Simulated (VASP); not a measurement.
# Al13Ga3N16 (P1) in VASP: single point with HSE06

Aim: the single point of Al13Ga3N16 with HSE06.

All numbers are computed with VASP 6.6.1; they aren't measurements. Logs are shortened: lines on timing, memory, paths and dates and some standing lists are left out, and cuts for length are marked.

## (1) The cell of the first run

The typed cell holds 96 atoms: a = 9.374 Å, b = 10.827 Å, c = 10.056 Å, α = 90.00°, β = 90.00°, γ = 90.00°.

## (2) Single point, HSE06

POSCAR

```
Al13Ga3N16
1.0
    9.3742520000      0.0000000000      0.0000000000
    0.0000000000     10.8272240000      0.0000000000
    0.0000000000      0.0000000000     10.0563200000
Al Ga N
39 9 48
Direct
    0.1678330000      0.0836280000      0.2478390000
    0.1666450000      0.0836320000      0.7501170000
    0.0001880000      0.3332060000      0.2465970000
    0.0001690000      0.3336980000      0.7509760000
    0.4995540000      0.0841600000      0.2498620000
    0.3339240000      0.3328700000      0.2485600000
    0.3330660000      0.3335410000      0.7485650000
    0.1662610000      0.5821480000      0.7486120000
    0.0002510000      0.8331150000      0.7499990000
    0.8330700000      0.0838020000      0.7510240000
    0.6656040000      0.3342830000      0.2476570000
    0.6666330000      0.3340650000      0.7499020000
    0.5004500000      0.5828090000      0.2486680000
    0.5005920000      0.5819900000      0.7487220000
    0.3334080000      0.8330850000      0.2499500000
    0.8322340000      0.5826550000      0.2478020000
    0.8330940000      0.5837480000      0.7498800000
    0.6660710000      0.8314280000      0.2491090000
    0.6667170000      0.8314700000      0.7492150000
    0.0004050000      0.1665680000      0.9977160000
    0.3335230000      0.1669060000      0.4976760000
    0.3325490000      0.1675640000      0.9998610000
    0.1679020000      0.4163350000      0.4999000000
    0.1670380000      0.4162420000      0.9975790000
    0.0001870000      0.6660150000      0.5009870000
    0.0002380000      0.6661380000      0.9966570000
    0.6649570000      0.1676460000      0.4992720000
    0.6669800000      0.1679630000      0.9990850000
    0.4990210000      0.4165300000      0.4986720000
    0.4995870000      0.4164880000      0.9984650000
    0.3340740000      0.6659700000      0.4988520000
    0.3333270000      0.6649800000      0.9987940000
    0.1680840000      0.9164140000      0.4991120000
    0.1661040000      0.9169180000      0.9990850000
    0.8333190000      0.4167820000      0.9986460000
    0.6656330000      0.6658560000      0.4987890000
    0.6665720000      0.6652880000      0.9988090000
    0.4994590000      0.9164150000      0.4965660000
    0.8334410000      0.9161010000      0.9967800000
    0.5001100000      0.0839680000      0.7485430000
    0.1670770000      0.5819750000      0.2495750000
    0.0001000000      0.8327430000      0.2487200000
    0.8324970000      0.0838400000      0.2477190000
    0.3329630000      0.8321730000      0.7487170000
    0.0016660000      0.1666930000      0.5007200000
    0.8329820000      0.4171990000      0.4993670000
    0.5004000000      0.9162160000      0.0018370000
    0.8322590000      0.9154250000      0.5018100000
    0.0036820000      0.1677000000      0.1868190000
    0.9998890000      0.1670640000      0.6952530000
    0.3338760000      0.1668640000      0.1893500000
    0.3292570000      0.1685170000      0.6868760000
    0.1677050000      0.4125810000      0.1864610000
    0.1660090000      0.4158590000      0.6895900000
    0.9969790000      0.6638120000      0.1851540000
    0.9997730000      0.6665840000      0.6906860000
    0.6622180000      0.1692850000      0.1874740000
    0.6707970000      0.1693770000      0.6880480000
    0.4991540000      0.4171300000      0.1883730000
    0.5001490000      0.4158160000      0.6888140000
    0.3369700000      0.6681150000      0.1881320000
    0.3335350000      0.6617540000      0.6877360000
    0.1704290000      0.9182170000      0.1878020000
    0.1630710000      0.9188380000      0.6880120000
    0.8329110000      0.4162250000      0.1888190000
    0.8337200000      0.4170940000      0.6940730000
    0.6661030000      0.6657120000      0.1883830000
    0.6666630000      0.6655310000      0.6886450000
    0.5002620000      0.9169250000      0.1959230000
    0.5036840000      0.9146230000      0.6855970000
    0.8291740000      0.9144730000      0.1855950000
    0.8329430000      0.9166240000      0.6959700000
    0.1704600000      0.0809710000      0.4368600000
    0.1674820000      0.0831500000      0.9394240000
    0.0037930000      0.3353140000      0.4356560000
    0.9999090000      0.3334290000      0.9400300000
    0.4999200000      0.0835390000      0.4396620000
    0.4997090000      0.0866370000      0.9421950000
    0.3331840000      0.3333610000      0.4386330000
    0.3334830000      0.3331530000      0.9382580000
    0.1666700000      0.5828620000      0.4442040000
    0.1669230000      0.5825570000      0.9384000000
    0.0035270000      0.8314120000      0.4426410000
    0.0007520000      0.8331620000      0.9392550000
    0.8299140000      0.0848640000      0.4410620000
    0.8327320000      0.0835750000      0.9403920000
    0.6627330000      0.3322500000      0.4370100000
    0.6665040000      0.3339370000      0.9393650000
    0.4998590000      0.5824250000      0.4386650000
    0.5000100000      0.5827400000      0.9385300000
    0.3329240000      0.8320740000      0.4396170000
    0.3300080000      0.8310730000      0.9421670000
    0.8333890000      0.5874740000      0.4373670000
    0.8331300000      0.5830030000      0.9390830000
    0.6632000000      0.8305980000      0.4377800000
    0.6691380000      0.8304680000      0.9378120000
```

INCAR.step1

```
PREC = Accurate
ENCUT = 520
EDIFF = 1E-5
ISMEAR = -1
SIGMA = 0.05
LREAL = Auto
LASPH = T
NELM = 80
ALGO = Normal
ISIF = 2
LWAVE = T
LCHARG = F
GGA = PE
NBANDS = 291
LUSENCCL = F
```

INCAR.step2

```
PREC = Accurate
ENCUT = 520
EDIFF = 1E-6
ISMEAR = -1
SIGMA = 0.05
LREAL = Auto
LASPH = T
NELM = 80
ALGO = Normal
ISIF = 2
LWAVE = F
LCHARG = F
GGA = PE
LHFCALC = T
HFSCREEN = 0.2079
PRECFOCK = Fast
ISTART = 1
NBANDS = 291
LUSENCCL = F
```

KPOINTS

```
Automatic mesh
0
Gamma
  1 1 1
```

Potentials or basis: VASP PAW PBE potentials, release 64 (Al, Ga_d, N).

On the command line:

```console
cat potpaw_PBE.64/Al/POTCAR potpaw_PBE.64/Ga_d/POTCAR potpaw_PBE.64/N/POTCAR > POTCAR
cp INCAR.step1 INCAR
mpirun -np 1 vasp_gam > vasp.out
cp INCAR.step2 INCAR
mpirun -np 1 vasp_gam > vasp.out
```

OUTCAR:

```text
PREC = Accurate
   ENCUT = 520
   EDIFF = 1E-6
   ISMEAR = -1
   LREAL = Auto
   LASPH = T
   NELM = 80
   ISIF = 2
   GGA = PE
   LHFCALC = T
   HFSCREEN = 0.2079
   PRECFOCK = Fast
   ISTART = 1

 ion  position               nearest neighbor table
   1  0.168  0.084  0.248-  63 1.89  49 1.89  51 1.89  73 1.90  22 3.07  34 3.08  21 3.09  20 3.10
                            33 3.11   5 3.11  45 3.11   6 3.12  15 3.13   3 3.13  42 3.14
   2  0.167  0.084  0.750-  50 1.89  52 1.89  64 1.89  74 1.90  20 3.07  45 3.08  34 3.09  22 3.09
                            33 3.11  21 3.12   7 3.12   4 3.13  40 3.13  10 3.13   9 3.13  44 3.14
   3  0.000  0.333  0.247-  53 1.89  49 1.89  65 1.90  75 1.90  35 3.08  20 3.09  24 3.09  41 3.12
                            46 3.12  43 3.12  23 3.13   1 3.13  16 3.13  45 3.13   6 3.13  11 3.14
   4  0.000  0.334  0.751-  50 1.89  66 1.89  54 1.89  76 1.90  24 3.07  20 3.07  35 3.08  45 3.10
                            23 3.11   8 3.11  46 3.11   7 3.12   2 3.13  10 3.13  12 3.13  17 3.13
   5  0.500  0.084  0.250-  57 1.89  69 1.89  51 1.89  77 1.91  21 3.07  38 3.07  27 3.08  47 3.09
                            22 3.10  28 3.11   6 3.11   1 3.11  43 3.12  11 3.12  15 3.13  18 3.15
   6  0.334  0.333  0.249-  53 1.89  51 1.89  59 1.90  79 1.91  22 3.08  21 3.08  29 3.09  30 3.09
                            23 3.10  24 3.10   5 3.11  11 3.11   1 3.12  41 3.12  13 3.12   3 3.13
   7  0.333  0.334  0.749-  52 1.89  54 1.90  60 1.90  80 1.91  23 3.07  24 3.08  29 3.09  30 3.09
                            22 3.10  21 3.10   8 3.11  14 3.11   4 3.12  40 3.12   2 3.12  12 3.13
   8  0.166  0.582  0.749-  62 1.89  54 1.90  56 1.90  82 1.91  25 3.07  26 3.08  23 3.08  24 3.08
                            32 3.10  31 3.10   4 3.11   7 3.11  17 3.12  44 3.13   9 3.13  14 3.13
   9  0.000  0.833  0.750-  72 1.89  64 1.89  56 1.90  84 1.90  39 3.07  26 3.07  48 3.08  34 3.08
[... 21 lines left out ...]
  20  0.000  0.167  0.998-  76 1.90  86 1.90  74 1.90  49 1.90  10 3.07   4 3.07   2 3.07   3 3.09
                             1 3.10  43 3.10  22 3.11  34 3.12  24 3.12  28 3.13  35 3.13  39 3.13
  21  0.334  0.167  0.498-  73 1.89  77 1.89  79 1.90  52 1.90   5 3.07   6 3.08   1 3.09  40 3.10
                             7 3.10  27 3.11  45 3.11  23 3.12   2 3.12  29 3.12  33 3.12  38 3.13
  22  0.333  0.168  1.000-  78 1.89  80 1.90  74 1.90  51 1.91   1 3.07   6 3.08   2 3.09   5 3.10
                             7 3.10  24 3.11  40 3.11  20 3.11  30 3.12  34 3.13  28 3.14
  23  0.168  0.416  0.500-  75 1.89  81 1.89  79 1.89  54 1.91   7 3.07   8 3.08  41 3.09   6 3.10
                            29 3.10   4 3.11  21 3.12  31 3.12  45 3.12   3 3.13  25 3.13  46 3.14
  24  0.167  0.416  0.998-  76 1.90  82 1.90  80 1.90  53 1.90   4 3.07   7 3.08   8 3.08   3 3.09
                             6 3.10  41 3.11  22 3.11  32 3.11  30 3.12  20 3.12  26 3.13  35 3.13
  25  0.000  0.666  0.501-  83 1.88  81 1.89  93 1.89  56 1.91   8 3.07  17 3.08   9 3.09  41 3.11
                            42 3.11  46 3.12  48 3.13  16 3.13  23 3.13  31 3.13  33 3.13  36 3.14
  26  0.000  0.666  0.997-  55 1.90  94 1.90  84 1.90  82 1.90  17 3.07   9 3.07   8 3.08  16 3.11
                            42 3.11  35 3.12  41 3.12  32 3.12  24 3.13  39 3.13  37 3.13  34 3.13
  27  0.665  0.168  0.499-  85 1.88  87 1.89  77 1.89  58 1.90  40 3.08   5 3.08  12 3.10  21 3.11
                            11 3.11  29 3.11  43 3.11  10 3.12  46 3.13  38 3.13
  28  0.667  0.168  0.999-  78 1.89  88 1.89  57 1.90  86 1.90  10 3.08  43 3.08  11 3.08  12 3.08
                            40 3.10   5 3.11  35 3.11  30 3.11  20 3.13  22 3.14  47 3.14  39 3.14
  29  0.499  0.417  0.499-  87 1.89  89 1.89  79 1.90  60 1.91  14 3.09   6 3.09   7 3.09  13 3.09
                            11 3.10  23 3.10  12 3.11  27 3.11  31 3.11  21 3.12  36 3.12  46 3.13
  30  0.500  0.416  0.998-  88 1.90  90 1.90  80 1.90  59 1.91  11 3.08  12 3.08  14 3.09   6 3.09
                             7 3.09  13 3.09  32 3.11  28 3.11  37 3.12  22 3.12  24 3.12  35 3.13
  31  0.334  0.666  0.499-  81 1.89  91 1.89  89 1.90  62 1.90  15 3.09  44 3.09  41 3.09  13 3.09
                            14 3.09   8 3.10  36 3.11  29 3.11  23 3.12  38 3.12  33 3.13  25 3.13
  32  0.333  0.665  0.999-  92 1.89  82 1.90  90 1.90  61 1.90  13 3.09   8 3.10  14 3.10  41 3.10
                            44 3.10  30 3.11  24 3.11  15 3.11  26 3.12  37 3.12  47 3.14  34 3.15
  33  0.168  0.916  0.499-  83 1.88  73 1.89  91 1.89  64 1.90  15 3.08  44 3.09  42 3.10   2 3.11
                            38 3.11   9 3.11   1 3.11  21 3.12  31 3.13  45 3.13  25 3.13
[... 374 lines left out ...]
   EFERMI_NEDOS =   21; number of points for ismear=-14 and -15
   IALGO  =     38    algorithm
   IMIX   =      1    mixing-type and parameters
     AMIX     =   0.40;   BMIX     =  1.00
     AMIX_MAG =   1.60;   BMIX_MAG =  1.00
  volume/ion in A,a.u.               =      10.63        71.75
  Fermi-wavevector in a.u.,A,eV,Ry     =   1.267759  2.395717 21.867455  1.607213
  Thomas-Fermi vector in A             =   2.400890
   LORBIT       =      0    0 simple, 1 ext, 2 COOP (PROOUT), +10 PAW based schemes
   GGA     = PE    functional components
   LHFCALC =     T    Hartree Fock is set to
   PRECFOCK=fast      Normal, Fast or Accurate (Low or Medium for compatibility)
   ENCUT4O =  -1.0   cutoff for four orbital integrals eV
   NKREDX  =     1    reduce k-point grid by
   NKREDY  =     1    reduce k-point grid by
   NKREDZ  =     1    reduce k-point grid by
   AEXX    =    0.2500 exact exchange contribution
   HFSCREEN=    0.2079 screening length (either q_TF or 0.3 A-1)
   HFSCREENC=   0.2079 screening length for correlation (either q_TF or 0.3 A-1)
   ENCUTFOCK=  -1.0 apply spherical cutoff to Coloumb kernel
   IVDW    =     0    specifies the selected vdW correction
   LEPSILON=     F    determine dielectric tensor
   LRPA    =     F    only Hartree local field effects (RPA)
 non-spin polarized calculation
  energy-cutoff  :      520.00
  volume of cell :     1020.69
 maximum number of plane-waves:     13778
 NGX is ok and might be reduce to    70

 number of electron     474.0000016 magnetization

 Free energy of the ion-electron system (eV)
  ---------------------------------------------------
  ext. energy  EPLUGINS =         0.00000000
  ---------------------------------------------------
  free energy    TOTEN  =      -811.79419506 eV

  energy without entropy =     -811.79419506  energy(sigma->0) =     -811.79419506

 E-fermi :   6.3421     XC(G=0):  -9.1059

 val. band max:        5.1036734116   @ k =   0.0000   0.0000   0.0000
 cond. band min:      10.1475696236   @ k =   0.0000   0.0000   0.0000
 fundamental gap:      5.0438962119
 Fermi energy:         6.3420600884

 k-point     1 :       0.0000    0.0000    0.0000
  band No.  band energies     occupation
      1     -11.7550      2.00000
      2     -11.1864      2.00000
      3     -11.1166      2.00000
      4     -11.0792      2.00000
      5     -11.0178      2.00000
      6     -10.9943      2.00000
[... 241 lines left out ...]
    248      12.1399      0.00000
    249      12.1684      0.00000
 [bands above 249 left out]

------------------------ aborting loop because EDIFF is reached ----------------------------------------

  FORCE on cell =-STRESS in cart. coord.  units (eV):
  Direction    XX          YY          ZZ          XY          YZ          ZX
  --------------------------------------------------------------------------------------
  -------------------------------------------------------------------------------------
  Total       -5.1255029    -13.5928589    -13.2423003     -0.1325799      0.0113889      0.0126440
  in kB       -8.0455222    -21.3367643    -20.7864911     -0.2081112      0.0178773      0.0198473
  external PRESSURE =     -16.7229259 kB  Pullay stress =       0.0000000 kB

 VOLUME and BASIS-vectors are now :
 -----------------------------------------------------------------------------
  energy-cutoff  :      520.00
  volume of cell :     1020.69
      direct lattice vectors                 reciprocal lattice vectors
     9.374252000  0.000000000  0.000000000     0.106675178  0.000000000  0.000000000
     0.000000000 10.827224000  0.000000000     0.000000000  0.092359778  0.000000000
     0.000000000  0.000000000 10.056320000     0.000000000  0.000000000  0.099439954

 POSITION                                       TOTAL-FORCE (eV/Angst)
 -----------------------------------------------------------------------------------
      1.57331      0.90546      2.49235         0.040942      0.032641     -0.034192
      1.56217      0.90550      7.54342        -0.036642      0.043745     -0.031693
      0.00176      3.60770      2.47986         0.039426      0.016361     -0.024305
      0.00158      3.61302      7.55205        -0.004940      0.017571     -0.001640
      4.68295      0.91122      2.51269        -0.013346      0.035371     -0.035153
      3.13029      3.60406      2.49960        -0.014112      0.011833     -0.036313
[... 88 lines left out ...]
      6.21700      8.99307      4.40246        -0.019145     -0.007094     -0.000504
      6.27267      8.99166      9.43094         0.020271     -0.001935     -0.013617
 -----------------------------------------------------------------------------------
    total drift:                                0.002720     -0.004619      0.055763

  FREE ENERGIE OF THE ION-ELECTRON SYSTEM (eV)
  ---------------------------------------------------
  free  energy   TOTEN  =      -811.7941950573 eV

  energy  without entropy=     -811.7941950573  energy(sigma->0) =     -811.79419506
```

Run time: 12 min. Hardware: 1 × NVIDIA H100 80GB with 1 thread of AMD EPYC 7R13 (Zen 3), shared host; peak memory 1.7 GiB.

Results:

* Free energy: -811.7942 eV
* Pressure: -1.7 GPa
* Largest force: 0.126 eV/Å
* Band gap on the k mesh: 5.04 eV

Forces on the atoms (eV/Å):
```
Al   0.041  0.033 -0.034
Al  -0.037  0.044 -0.032
Al   0.039  0.016 -0.024
Al  -0.005  0.018 -0.002
Al  -0.013  0.035 -0.035
Al  -0.014  0.012 -0.036
Al  -0.013  0.015 -0.030
Al   0.020  0.022 -0.032
Al  -0.027  0.060 -0.016
Al   0.033  0.039 -0.026
Al  -0.022 -0.003 -0.026
Al   0.021  0.016 -0.023
Al   0.013  0.045 -0.038
Al  -0.021  0.026 -0.031
Al   0.039  0.051 -0.033
Al   0.005  0.065 -0.052
Al   0.004  0.012 -0.002
Al  -0.020  0.049 -0.022
Al   0.032  0.048 -0.018
Al   0.008 -0.016 -0.008
Al  -0.001 -0.041 -0.031
Al   0.023 -0.032 -0.009
Al  -0.001 -0.028 -0.047
Al  -0.007 -0.048 -0.008
Al   0.014 -0.004 -0.035
Al  -0.021 -0.034  0.011
Al   0.011 -0.041 -0.041
Al  -0.040 -0.024  0.004
Al  -0.014 -0.047 -0.045
Al   0.004 -0.036 -0.017
Al  -0.018 -0.042 -0.010
Al  -0.004  0.010 -0.018
Al  -0.004 -0.040 -0.032
Al   0.010 -0.052 -0.007
Al  -0.003 -0.027 -0.032
Al  -0.002 -0.001 -0.048
Al   0.016 -0.018 -0.025
Al  -0.001 -0.056 -0.030
Al  -0.001 -0.059 -0.014
Ga   0.005  0.007 -0.021
Ga  -0.008 -0.006 -0.034
Ga  -0.004 -0.019 -0.032
Ga  -0.018 -0.005 -0.019
Ga   0.001 -0.014 -0.016
Ga  -0.020  0.000 -0.029
Ga   0.005 -0.004 -0.029
Ga  -0.017 -0.003 -0.007
Ga  -0.001  0.008 -0.023
N    0.018 -0.002 -0.002
N   -0.009 -0.066  0.098
N    0.009 -0.061  0.042
N   -0.023 -0.001 -0.009
N    0.005 -0.093  0.007
N   -0.008 -0.041  0.033
N   -0.033 -0.064 -0.028
N    0.002 -0.045  0.036
N   -0.030  0.007 -0.013
N    0.025  0.009  0.002
N   -0.002 -0.030  0.023
N    0.002 -0.048  0.024
N    0.020  0.003  0.006
N   -0.002 -0.105  0.011
N    0.023  0.003 -0.011
N   -0.024  0.003 -0.006
N   -0.004 -0.050  0.032
N    0.005 -0.034  0.073
N    0.002 -0.080  0.034
N    0.000 -0.050  0.021
N    0.001 -0.063  0.095
N    0.022 -0.060 -0.018
N   -0.039 -0.065 -0.030
N    0.006 -0.065  0.098
N    0.028 -0.005 -0.005
N   -0.004  0.049  0.016
N    0.030  0.060 -0.018
N   -0.004  0.051  0.024
N   -0.009  0.068  0.056
N    0.006  0.112  0.056
N    0.002  0.073  0.046
N    0.003  0.053  0.018
N    0.003  0.043  0.083
N    0.000  0.036  0.024
N    0.024 -0.001  0.062
N   -0.002  0.076  0.032
N   -0.018  0.065  0.040
N    0.004  0.052  0.035
N   -0.021  0.011  0.003
N    0.006  0.056  0.022
N    0.001  0.033  0.025
N    0.000  0.038  0.019
N    0.010  0.069  0.048
N   -0.013 -0.001  0.045
N    0.001  0.102  0.013
N    0.000  0.036  0.019
N   -0.019 -0.007 -0.001
N    0.020 -0.002 -0.014
```

Stress tensor (GPa, compression positive):
```
-0.80 -0.02  0.00
-0.02 -2.13  0.00
 0.00  0.00 -2.08
```

Levels at points of the mesh, in eV from the valence-band top:
```csv
k point,band 235,band 236,band 237,band 238,band 239,band 240
"(0.00, 0.00, 0.00)",-0.18,-0.16,0.00,5.04,6.29,6.31
```

Caveat: the k points lie up to 0.67 Å⁻¹ apart; the PAW data sets were made with another functional, which shifts forces and pressure a little.
